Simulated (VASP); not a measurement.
Wanted: the native input for a VASP 6.6.1 run.

```yaml
Task: single point
Functional: PBE
Potentials_or_basis: VASP PAW PBE potentials, release 64 (Sc_sv, Si)
Cutoff: 520 eV
k_mesh: 6 × 6 × 6
Occupations: gaussian, width 0.1 eV
Spin: no spin polarisation
Dipole_correction: no
Further_INCAR_settings: ALGO = Normal; EDIFF = 1e-06; NBANDS = 25
```

The structure of Sc2Si3 lies in POSCAR:

```
Sc2Si3
1.0
    2.0769438083      1.1991240668      5.8940119959
   -2.0769438083      1.1991240668      5.8940119959
    0.0000000000     -2.3982481336      5.8940119959
Sc Si
2 3
Direct
    0.4054154840      0.4054154840      0.4054154840
    0.5945845160      0.5945845160      0.5945845160
    0.0000000000      0.0000000000      0.0000000000
    0.1609160108      0.1609160108      0.1609160108
    0.8390839892      0.8390839892      0.8390839892
```

These files were run (other wordings do the same):

INCAR

```
SYSTEM = Sc2Si3
ALGO = Normal
EDIFF = 1E-6
ENCUT = 520
GGA = PE
ISIF = 2
ISMEAR = 0
LASPH = .TRUE.
LCHARG = .FALSE.
LREAL = .FALSE.
LWAVE = .FALSE.
NBANDS = 25
NELM = 60
PREC = Accurate
SIGMA = 0.1
```

KPOINTS

```
k-points
0
G
  6 6 6
  0 0 0
```

Potentials or basis: VASP PAW PBE potentials, release 64 (Sc_sv, Si).

Command:

```console
$ cat potpaw_PBE.64/Sc_sv/POTCAR potpaw_PBE.64/Si/POTCAR > POTCAR
$ mpirun -np 1 vasp_std > vasp.out
```

It gave:

| Quantity | Value |
| --- | --- |
| Pressure | 0.2 GPa |
| Largest force | 0.008 eV/Å |
| Band gap on the k mesh | zero (bands 17 and 18 overlap by 1.08 eV) |

Wall time 86 s on 1 thread of AMD EPYC 9R45 96-Core Processor (Zen 5), on a shared host, peak memory 0.3 GiB.
